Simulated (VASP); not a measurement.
# YN (Fm-3m) in VASP: notebook

Runs on YN. Level: PBEsol. Tasks: single point.

All numbers are computed with VASP 6.6.1; they aren't measurements. Logs are shortened: lines on timing, memory, paths and dates and some standing lists are left out, and cuts for length are marked.

## (1) The cell of the first run

Symmetry: Fm-3m, No. 225, cubic system. Conventional cell: a = 4.880 Å, b = 4.880 Å, c = 4.880 Å, α = 90.00°, β = 90.00°, γ = 90.00°. Y (site symmetry m-3m) has 6 N at 2.44 Å within 3.2 Å. N (site symmetry m-3m) has 6 Y at 2.44 Å within 3.2 Å.

## (2) Single point, PBEsol

File INCAR:

```
ALGO = Normal
EDIFF = 1E-6
ENCUT = 600
GGA = PS
GGA_COMPAT = False
ISIF = 2
ISMEAR = 0
LASPH = True
LCHARG = False
LREAL = False
LWAVE = False
NBANDS = 15
NELM = 120
PREC = Accurate
SIGMA = 0.1
```

File KPOINTS:

```
k-points
0
Gamma
  6 6 6
```

File POSCAR:

```
YN
1.0
    0.0000000000      2.4400000000      2.4400000000
    2.4400000000      0.0000000000      2.4400000000
    2.4400000000      2.4400000000      0.0000000000
Y N
1 1
Direct
    0.0000000000      0.0000000000      0.0000000000
    0.5000000000      0.5000000000      0.5000000000
```

Potentials or basis: VASP PAW PBE potentials, release 64 (Y_sv, N).

Command:

```
> cat potpaw_PBE.64/Y_sv/POTCAR potpaw_PBE.64/N/POTCAR > POTCAR
> mpirun -np 1 vasp_std > vasp.out
```

OUTCAR:

```text
EDIFF = 1E-6
   ENCUT = 600
   GGA = PS
   ISIF = 2
   ISMEAR = 0
   LASPH = True
   LREAL = False
   NELM = 120
   PREC = Accurate

 ion  position               nearest neighbor table
   1  0.000  0.000  0.000-   2 2.44   2 2.44   2 2.44   2 2.44   2 2.44   2 2.44
   2  0.500  0.500  0.500-   1 2.44   1 2.44   1 2.44   1 2.44   1 2.44   1 2.44

  LATTYP: Found a face centered cubic cell.
 ALAT       =     4.8800000000

  Lattice vectors:

 A1 = (   0.0000000000,   2.4400000000,   2.4400000000)
 A2 = (   2.4400000000,   0.0000000000,   2.4400000000)
 A3 = (   2.4400000000,   2.4400000000,   0.0000000000)

Analysis of symmetry for initial positions (statically):
=====================================================================
 Subroutine PRICEL returns:
 Original cell was already a primitive cell.

 Routine SETGRP: Setting up the symmetry group for a
 face centered cubic supercell.

 Subroutine GETGRP returns: Found 48 space group operations
 (whereof 48 operations were pure point group operations)
 out of a pool of 48 trial point group operations.

The static configuration has the point symmetry O_h .

Analysis of symmetry for dynamics (positions and initial velocities):
=====================================================================
 Subroutine PRICEL returns:
 Original cell was already a primitive cell.

 Routine SETGRP: Setting up the symmetry group for a
 face centered cubic supercell.

 Subroutine GETGRP returns: Found 48 space group operations
 (whereof 48 operations were pure point group operations)
 out of a pool of 48 trial point group operations.

The dynamic configuration has the point symmetry O_h .

 Subroutine INISYM returns: Found 48 space group operations
 (whereof 48 operations are pure point group operations),
 and found     1 'primitive' translations

----------------------------------------------------------------------------------------

                                     Primitive cell

  volume of cell :      29.0536

  direct lattice vectors                    reciprocal lattice vectors
     0.000000000  2.440000000  2.440000000    -0.204918033  0.204918033  0.204918033
     2.440000000  0.000000000  2.440000000     0.204918033 -0.204918033  0.204918033
     2.440000000  2.440000000  0.000000000     0.204918033  0.204918033 -0.204918033

  length of vectors
     3.450681092  3.450681092  3.450681092     0.354928444  0.354928444  0.354928444

  position of ions in fractional coordinates (direct lattice)
     0.000000000  0.000000000  0.000000000
     0.500000000  0.500000000  0.500000000

  ion indices of the primitive-cell ions
   primitive index   ion index
                 1           1
                 2           2

----------------------------------------------------------------------------------------

 KPOINTS: k-points

Automatic generation of k-mesh.
 Grid dimensions read from file:
 generate k-points for:    6    6    6

 Generating k-lattice:

  Cartesian coordinates                     Fractional coordinates (reciprocal lattice)
    -0.034153005  0.034153005  0.034153005     0.166666667  0.000000000  0.000000000
     0.034153005 -0.034153005  0.034153005     0.000000000  0.166666667  0.000000000
     0.034153005  0.034153005 -0.034153005     0.000000000  0.000000000  0.166666667

  Length of vectors
     0.059154741  0.059154741  0.059154741

  Shift w.r.t. Gamma in fractional coordinates (k-lattice)
     0.000000000  0.000000000  0.000000000

 Subroutine IBZKPT returns following result:
 ===========================================

 Found     16 irreducible k-points:

 Following reciprocal coordinates:
            Coordinates               Weight
  0.000000  0.000000  0.000000      1.000000
  0.166667  0.000000  0.000000      8.000000
  0.333333  0.000000  0.000000      8.000000
  0.500000  0.000000  0.000000      4.000000
  0.166667  0.166667  0.000000      6.000000
  0.333333  0.166667  0.000000     24.000000
[... 8 lines left out ...]
 -0.333333  0.333333  0.166667     24.000000
 -0.333333  0.500000  0.166667     12.000000
   k-points           NKPTS =     16   k-points in BZ     NKDIM =     16   number of bands    NBANDS=     15
   number of dos      NEDOS =    301   number of ions     NIONS =      2
   total plane-waves  NPLWV =  21952
   dimension x,y,z NGX =    28 NGY =   28 NGZ =   28
   dimension x,y,z NGXF=    56 NGYF=   56 NGZF=   56
   ions per type =               1   1
   NGX,Y,Z   is equivalent  to a cutoff of  13.49, 13.49, 13.49 a.u.
   NGXF,Y,Z  is equivalent  to a cutoff of  26.98, 26.98, 26.98 a.u.
 SYSTEM =  unknown system
   PREC   = accura    normal or accurate (medium, high low for compatibility)
   ISTART =      0    job   : 0-new  1-cont  2-samecut
   ICHARG =      2    charge: 1-file 2-atom 10-const
   ISPIN  =      1    spin polarized calculation?
   LNONCOLLINEAR =      F non collinear calculations
   LSORBIT =      F    spin-orbit coupling
   LASPH  =      T    aspherical Exc in radial PAW
   ENCUT  =  600.0 eV  44.10 Ry    6.64 a.u.   6.89  6.89  6.89*2*pi/ulx,y,z
   NELM   =    120;   NELMIN=  2; NELMDL= -5     # of ELM steps
   EDIFF  = 0.1E-05   stopping-criterion for ELM
   LREAL  =      F    real-space projection
[... 7 lines left out ...]
   TEBEG  =    0.0;   TEEND  =   0.0 temperature during run
   PSTRESS=    0.0 pullay stress
   NELECT =      16.0000    total number of electrons
   NUPDOWN=      -1.0000    fix difference up-down
   EMIN   =  10.00;   EMAX   =-10.00  energy-range for DOS
   EFERMI =   0.00;   METHOD = LEGACY
   ISMEAR =     0;   SIGMA  =   0.10  broadening in eV -4-tet -1-fermi 0-gaus
   EFERMI_NEDOS =   21; number of points for ismear=-14 and -15
   IALGO  =     38    algorithm
   IMIX   =      4    mixing-type and parameters
     AMIX     =   0.40;   BMIX     =  1.00
     AMIX_MAG =   1.60;   BMIX_MAG =  1.00
  volume/ion in A,a.u.               =      14.53        98.03
  Fermi-wavevector in a.u.,A,eV,Ry     =   1.341884  2.535793 24.499370  1.800653
  Thomas-Fermi vector in A             =   2.470082
   LORBIT       =      0    0 simple, 1 ext, 2 COOP (PROOUT), +10 PAW based schemes
   GGA     = PS    functional components
   LHFCALC =     F    Hartree Fock is set to
   AEXX    =    0.0000 exact exchange contribution
   IVDW    =     0    specifies the selected vdW correction
   LEPSILON=     F    determine dielectric tensor
   LRPA    =     F    only Hartree local field effects (RPA)
 non-spin polarized calculation
 Gauss-broadening in eV      SIGMA  =   0.10
  energy-cutoff  :      600.00
  volume of cell :       29.05
 maximum number of plane-waves:       982
   NGX = 13   NGY = 13   NGZ = 13

 number of electron      16.0000002 magnetization

 Free energy of the ion-electron system (eV)
  ---------------------------------------------------
  ext. energy  EPLUGINS =         0.00000000
  ---------------------------------------------------
  free energy    TOTEN  =       -19.12002104 eV

  energy without entropy =      -19.11874715  energy(sigma->0) =      -19.11938409

 E-fermi :   4.0920     XC(G=0): -11.4717

 val. band max:        4.0464718586   @ k =   0.0000   0.0000   0.0000
 cond. band min:       4.1375127644   @ k =   0.5000   0.5000   0.0000
 fundamental gap:      0.0910409057
 Fermi energy:         4.0919921008

 k-point     1 :       0.0000    0.0000    0.0000
  band No.  band energies     occupation
      1     -36.6305      2.00000
      2     -16.2938      2.00000
      3     -16.2938      2.00000
      4     -16.2938      2.00000
      5      -8.8350      2.00000
      6       4.0465      1.48027
      7       4.0465      1.48027
      8       4.0465      1.48026
      9       7.1406      0.00000
     10       7.1406      0.00000
     11       7.1406      0.00000
     12       8.1646      0.00000
     13       9.1620      0.00000
     14       9.1620      0.00000
     15      14.7542      0.00000

 k-point     2 :       0.1667    0.0000    0.0000
  band No.  band energies     occupation
      1     -36.5996      2.00000
      2     -16.6237      2.00000
      3     -16.3159      2.00000
      4     -16.3159      2.00000
      5      -8.3662      2.00000
      6       2.6025      2.00000
      7       3.2411      2.00000
      8       3.2411      2.00000
      9       7.3347      0.00000
     10       7.7937      0.00000
     11       7.7937      0.00000
     12       9.5488      0.00000
     13      10.4486      0.00000
     14      10.4486      0.00000
     15      16.4222      0.00000

 k-point     3 :       0.3333    0.0000    0.0000
  band No.  band energies     occupation
      1     -36.5369      2.00000
      2     -17.2042      2.00000
      3     -16.3594      2.00000
      4     -16.3594      2.00000
      5      -7.4608      2.00000
      6       0.6924      2.00000
      7       2.1736      2.00000
      8       2.1736      2.00000
      9       8.2700      0.00000
     10       9.3449      0.00000
     11       9.3449      0.00000
     12      11.2399      0.00000
     13      12.8314      0.00000
     14      12.8314      0.00000
     15      17.9876      0.00000
[... 199 lines left out ...]
 k-point    15 :      -0.3333    0.3333    0.1667
  band No.  band energies     occupation
      1     -36.4753      2.00000
      2     -17.1320      2.00000
      3     -16.7844      2.00000
      4     -16.5562      2.00000
      5      -7.6658      2.00000
      6       1.2796      2.00000
      7       2.3360      2.00000
      8       2.3590      2.00000
      9       8.2095      0.00000
     10       8.4158      0.00000
     11      11.4078      0.00000
     12      11.8441      0.00000
     13      13.3459      0.00000
     14      16.0125      0.00000
     15      16.4236      0.00000

 k-point    16 :      -0.3333    0.5000    0.1667
  band No.  band energies     occupation
      1     -36.4654      2.00000
      2     -17.0458      2.00000
      3     -16.7739      2.00000
      4     -16.7006      2.00000
      5      -8.0066      2.00000
      6       2.2578      2.00000
      7       2.4666      2.00000
      8       2.6725      2.00000
      9       6.4043      0.00000
     10       9.7108      0.00000
     11      11.3440      0.00000
     12      12.0331      0.00000
     13      12.6583      0.00000
     14      15.8079      0.00000
     15      16.1215      0.00000

------------------------ aborting loop because EDIFF is reached ----------------------------------------

  FORCE on cell =-STRESS in cart. coord.  units (eV):
  Direction    XX          YY          ZZ          XY          YZ          ZX
  --------------------------------------------------------------------------------------
  -------------------------------------------------------------------------------------
  Total       -0.4581928     -0.4581928     -0.4581928      0.0000000     -0.0000000      0.0000000
  in kB      -25.2673291    -25.2673291    -25.2673291      0.0000000     -0.0000000      0.0000000
  external PRESSURE =     -25.2673291 kB  Pullay stress =       0.0000000 kB

 VOLUME and BASIS-vectors are now :
 -----------------------------------------------------------------------------
  energy-cutoff  :      600.00
  volume of cell :       29.05
      direct lattice vectors                 reciprocal lattice vectors
     0.000000000  2.440000000  2.440000000    -0.204918033  0.204918033  0.204918033
     2.440000000  0.000000000  2.440000000     0.204918033 -0.204918033  0.204918033
     2.440000000  2.440000000  0.000000000     0.204918033  0.204918033 -0.204918033

 POSITION                                       TOTAL-FORCE (eV/Angst)
 -----------------------------------------------------------------------------------
      0.00000      0.00000      0.00000         0.000000      0.000000      0.000000
      2.44000      2.44000      2.44000         0.000000      0.000000     -0.000000
 -----------------------------------------------------------------------------------
    total drift:                                0.000000      0.000000      0.000000

  FREE ENERGIE OF THE ION-ELECTRON SYSTEM (eV)
  ---------------------------------------------------
  free  energy   TOTEN  =       -19.1200210350 eV

  energy  without entropy=      -19.1187471475  energy(sigma->0) =      -19.11938409
```

Run time: 21 s. Hardware: 1 thread of Intel Xeon Platinum 8259CL at 2.50GHz (Skylake/Cascade Lake), shared host; peak memory 0.17 GiB.

Results:

* Free energy: -19.1200 eV
* Pressure: -2.5 GPa
* Band gap on the k mesh: 0.09 eV (least direct gap 0.48 eV)

Caveat: semilocal functionals underestimate gaps, and a narrow one can read as zero; the PAW data sets were made with another functional, which shifts forces and pressure a little. A k mesh can miss the band edges.

## (3) Single point, PBEsol

This run uses another cell than the first one, of 14.32 Å³/atom.

File INCAR:

```
PREC = Accurate ; ENCUT = 600
EDIFF = 1E-6 ; ISMEAR = 0
SIGMA = 0.01 ; LREAL = False
LASPH = True ; NELM = 120
ALGO = Normal ; ISIF = 2
LWAVE = False ; LCHARG = True
GGA = PS ; LELF = True
LVHAR = True ; NBANDS = 15
GGA_COMPAT = False
```

File KPOINTS:

```
Automatic mesh
0
Gamma
  12 12 12
```

File POSCAR:

```
YN
1.0
    0.0000000000      2.4282356743      2.4282356743
    2.4282356743      0.0000000000      2.4282356743
    2.4282356743      2.4282356743      0.0000000000
Y N
1 1
Direct
    0.0000000000      0.0000000000      0.0000000000
    0.5000000000      0.5000000000      0.5000000000
```

Potentials or basis: VASP PAW PBE potentials, release 64 (Y_sv, N).

Command:

```
> cat potpaw_PBE.64/Y_sv/POTCAR potpaw_PBE.64/N/POTCAR > POTCAR
> mpirun -np 1 vasp_std > vasp.out
```

It took 58 s on 1 thread of Intel Xeon Platinum 8259CL at 2.50GHz (Skylake/Cascade Lake), shared host; peak memory 0.2 GiB.

It converged, with:

- Free energy: -19.1330 eV
- Pressure: -0.2 GPa
- Band gap on the k mesh: 0.07 eV (least direct gap 0.45 eV)

Levels at points of the mesh, in eV from the valence-band top:
| k point | band 5 | band 6 | band 7 | band 8 | band 9 | band 10 | band 11 | band 12 |
| --- | --- | --- | --- | --- | --- | --- | --- | --- |
| (0.00, 0.00, 0.00) | -12.92 | 0.00 | 0.00 | 0.00 | 3.12 | 3.12 | 3.12 | 4.26 |
| (0.50, 0.00, 0.00) | -11.02 | -4.20 | -2.32 | -2.32 | 5.79 | 6.49 | 6.49 | 6.76 |
| (0.50, 0.50, 0.00) | -12.48 | -1.47 | -0.37 | -0.37 | 0.07 | 6.99 | 7.44 | 8.11 |

Caveat: semilocal functionals underestimate gaps, and a narrow one can read as zero; the PAW data sets were made with another functional, which shifts forces and pressure a little. A k mesh can miss the band edges.
